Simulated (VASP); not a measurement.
Input of a VASP 6.6.1 run:

Contents of INCAR:

```
PREC     = Accurate       # precision mode
ENCUT    = 600            # plane-wave cutoff, eV
EDIFF    = 1E-6           # SCF threshold, eV
ISMEAR   = 0              # smearing method
SIGMA    = 0.1            # smearing width, eV
LREAL    = False          # projectors in reciprocal space
LASPH    = True           # aspherical terms in the spheres
NELM     = 200            # most SCF steps
ALGO     = Normal         # electronic algorithm
ISIF     = 2              # what is computed and relaxed
LWAVE    = False          # write WAVECAR
LCHARG   = False          # write CHGCAR
ISPIN    = 2              # spin polarisation
MAGMOM   = 0 0.6 1        # initial moments
LORBIT   = 11             # projections on sites
LMAXMIX  = 4              # l up to which the mixer works
GGA      = PE             # functional
NBANDS   = 27             # bands
GGA_COMPAT= False
```

Contents of KPOINTS:

```
regular mesh
0
Gamma
  8 8 3
```

POSCAR

```
CuNiAu
1.0
    2.7458229106      0.0000000000      0.0000000000
   -1.3729114553      2.3779523948      0.0000000000
    0.0000000000      0.0000000000      6.3409791168
Au Cu Ni
1 1 1
Direct
    0.3333333333      0.6666666667      0.9978560000
    0.0000000000      0.0000000000      0.3509230000
    0.6666666667      0.3333333333      0.6512210000
```

Potentials or basis: VASP PAW PBE potentials, release 64 (Au, Cu, Ni).

The run is started by

```console
$ cat potpaw_PBE.64/Au/POTCAR potpaw_PBE.64/Cu/POTCAR potpaw_PBE.64/Ni/POTCAR > POTCAR
$ mpirun -np 1 vasp_std > vasp.out
```

Q: Predict the pressure.

A: 0.9 GPa.

Q: What does it give for the site moments?

A: Au -0.01; Cu -0.00; Ni +0.20 μB.

Q: Predict the largest force.

A: 0.022 eV/Å.

Q: Predict the net moment.

A: 0.18 μB per cell.

Stress tensor (GPa, compression positive):
```
0.43 0.00 0.00
0.00 0.43 0.00
0.00 0.00 1.84
```

Timing: the PBE single point behind this (3 atoms in its input) took 1.7 min of wall time on one MPI rank of virtual AMD Turin. The host was shared, so the time is rough.
